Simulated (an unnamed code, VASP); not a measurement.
**One calculation of MgRh, two programs**

```xyz
2
Lattice="3.0992 0.0000 0.0000 0.0000 3.0992 0.0000 0.0000 0.0000 3.0992" Properties=species:S:1:pos:R:3 pbc="T T T"
Mg   -0.1395   -0.1395   -0.1395
Rh    1.6891    1.6891    1.6891
```

Change from the starting cell: shortest bond scaled by 0.82, LAPW.

Alike in both runs: task single point; functional LDA; k mesh 10 × 10 × 10; occupations fermi-dirac, width 0.05 eV; no spin polarisation.

|  | VASP | unnamed code |
| --- | --- | --- |
| version | VASP 6.6.1 | unnamed code |
| potentials or method | VASP PAW LDA potentials, release 64 (Mg, Rh_pv), cutoff 520 eV | all-electron LAPW, scalar-relativistic |

The unnamed code gave:

| Property | Result |
| --- | --- |
| pressure (GPa) | 4.5 |
| traceless stress, the component that is largest in VASP (GPa) | 8.45 |
| rms of the force components (eV/Å) | 2.190 |

Question: What did VASP give for the same quantities?

Answer: Pressure (GPa): 4.3; traceless stress, the component that is largest in VASP (GPa): 8.52; rms of the force components (eV/Å): 2.210.

LDA's correlation is that of Perdew and Zunger in VASP and of Perdew and Wang (1992) in the unnamed code. Atom by atom the forces differ by 0.020 eV/Å (rms over components). The unnamed code ran all-electron here, and VASP with PAW potentials.

Cost of the runs:

|  | VASP | unnamed code |
| --- | --- | --- |
| wall time | not given | 25 s |
| run on | 1 core | 1 thread |
| processor | AMD EPYC 7R43 (Zen 3) | Intel Xeon Platinum 8488C (Sapphire Rapids) |
| launch command | `mpirun -np 1 vasp_std > vasp.out` | `dft run input.yaml --threads 1 --pin off --max-ram 2048MiB --backend cpu --events-out ev --progress --plain --runs-dir out` |

Each run was timed once on a host shared with other jobs, which can slow it. A run may also have computed things that aren't shown. The unnamed code was a development build.
